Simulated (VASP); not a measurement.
Here is a VASP 6.6.1 calculation.

The input INCAR:

```
SYSTEM = InBiO2
PREC = Accurate
ENCUT = 600
EDIFF = 1E-6
ISMEAR = 0
SIGMA = 0.15
LREAL = .False.
LASPH = .True.
NELM = 120
ALGO = Normal
ISIF = 2
LWAVE = .False.
LCHARG = .False.
GGA = PE
NBANDS = 28
GGA_COMPAT = .False.
```

KPOINTS

```
Automatic mesh
0
Gamma
  5 5 5
  0 0 0
```

Contents of POSCAR:

```
InBiO2
1.0
    1.8002589206      1.0393799708      6.5109722245
   -1.8002589206      1.0393799708      6.5109722245
    0.0000000000     -2.0787599464      6.5109722237
In Bi O
1 1 2
Direct
    0.5000000000      0.5000000000      0.5000000000
    0.0000000000      0.0000000000      0.0000000000
    0.7317407745      0.7317407745      0.7317407745
    0.2682592255      0.2682592255      0.2682592255
```

Potentials or basis: VASP PAW PBE potentials, release 64 (In_d, Bi_d, O).

Run with:

```bash
$ cat potpaw_PBE.64/In_d/POTCAR potpaw_PBE.64/Bi_d/POTCAR potpaw_PBE.64/O/POTCAR > POTCAR
$ mpirun -np 1 vasp_std > vasp.out
```

(1) Estimate the largest force.

(2) Predict the pressure.

(3) Estimate the band gap on the k mesh.

Results:

(1) 0.081 eV/Å.

(2) 0.4 GPa.

(3) 0.03 eV.

Caveat: spin-orbit coupling is left out, which moves the levels of the heavy elements.

Cost: the PBE single point behind this (4 atoms in its input) took 2 min on one MPI rank of Intel Xeon 8481C. The host was shared with other jobs, which can slow a run.
